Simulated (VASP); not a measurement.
Set up this calculation in VASP 6.6.1, as the native input.

```
Task                   : single point
Functional             : PBE
Potentials or basis    : VASP PAW PBE potentials, release 64 (Hf_pv, Al, N)
Cutoff                 : 520 eV
k mesh                 : 6 × 6 × 4
Occupations            : gaussian, width 0.1 eV
Spin                   : no spin polarisation
Dipole correction      : no
Further INCAR settings : ALGO = Normal; EDIFF = 1e-06; NBANDS = 20
```

The structure of HfAl3N lies in POSCAR:

```
HfAl3N
1.0
    5.1197820314      0.0000000000      0.0000000000
   -2.5598910157      4.4338613011      0.0000000000
    0.0000000000      0.0000000000      4.1550299788
Hf Al N
1 3 1
Direct
    0.0000000000      0.0000000000      0.5000000000
    0.5000000000      0.0000000000      0.0000000000
    0.0000000000      0.5000000000      0.0000000000
    0.5000000000      0.5000000000      0.0000000000
    0.0000000000      0.0000000000      0.0000000000
```

The cell was generated, and may not be a known phase.

These files were run (other wordings do the same):

INCAR

```
PREC = Accurate
ENCUT = 520
EDIFF = 1E-6
ISMEAR = 0
SIGMA = 0.1
LREAL = F
LASPH = T
NELM = 100
ALGO = Normal
ISIF = 2
LWAVE = F
LCHARG = T
GGA = PE
LELF = T
LVHAR = T
NBANDS = 20
```

KPOINTS

```
regular mesh
0
Gamma
  6 6 4
```

Potentials or basis: VASP PAW PBE potentials, release 64 (Hf_pv, Al, N).

Run with:

```sh
$ cat potpaw_PBE.64/Hf_pv/POTCAR potpaw_PBE.64/Al/POTCAR potpaw_PBE.64/N/POTCAR > POTCAR
$ mpirun -np 1 vasp_std > vasp.out
```

Results of the run:

The pressure is -0.3 GPa and the band gap on the k mesh is zero (bands 12 and 13 overlap by 1.57 eV).

Caveat: the k points lie up to 0.38 Å⁻¹ apart, too coarse for converged energies and pressures of a metal; spin-orbit coupling is left out, which moves the levels of the heavy elements.

Run time: 34 s on 1 thread of AMD EPYC 7R32 (Zen 2) (shared host), peak memory 0.2 GiB.
